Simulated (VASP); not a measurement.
Set up this calculation in VASP 6.6.1, as the native input.

- Task: single point
- Functional: PBE
- Potentials or basis: VASP PAW PBE potentials, release 64 (F, Si)
- Cutoff: 600 eV
- k mesh: 4 × 4 × 4
- Occupations: fermi-dirac, width 0.1 eV
- Spin: no spin polarisation
- Dipole correction: no
- Further INCAR settings: ALGO = Normal; EDIFF = 1e-06; NBANDS = 35

The structure of SiF3 lies in POSCAR:

```
SiF3
1.0
    2.5395320000      4.3795790000      0.0000000000
    2.5395320000     -4.3795790000      0.0000000000
    1.8228790000      0.0000000000     -5.4518130000
F Si
6 2
Direct
    0.7416000000      0.7416000000      0.7428000000
    0.2584000000      0.2584000000      0.2572000000
    0.4208300000      0.1083700000      0.7701000000
    0.8916300000      0.5791700000      0.2299000000
    0.5791700000      0.8916300000      0.2299000000
    0.1083700000      0.4208300000      0.7701000000
    0.4523000000      0.4523000000      0.6622000000
    0.5477000000      0.5477000000      0.3378000000
```

These files were run (other wordings do the same):

INCAR

```
PREC = Accurate
ENCUT = 600
EDIFF = 1E-6
ISMEAR = -1
SIGMA = 0.1
LREAL = F
LASPH = T
NELM = 120
ALGO = Normal
ISIF = 2
LWAVE = F
LCHARG = T
GGA = PE
LELF = T
LVHAR = T
NBANDS = 35
GGA_COMPAT = F
```

KPOINTS

```
regular mesh
0
Gamma
  4 4 4
```

Potentials or basis: VASP PAW PBE potentials, release 64 (F, Si).

The run is started by

```bash
$ cat potpaw_PBE.64/F/POTCAR potpaw_PBE.64/Si/POTCAR > POTCAR
$ mpirun -np 1 vasp_std > vasp.out
```

It gave:

| Property | Result |
| --- | --- |
| Pressure | 6.4 GPa |
| Largest force | 20.019 eV/Å |
| Band gap on the k mesh | 6.13 eV (least direct gap 6.31 eV) |

Caveat: the stress differs along the axes, from -12 to 42 GPa; forces of over 1 eV/Å act on the atoms, so gaps and moduli don't describe the material at rest.

Wall time 2.4 min on 1 thread of Intel Xeon 8481C, with other jobs on the host, peak memory 0.3 GiB.
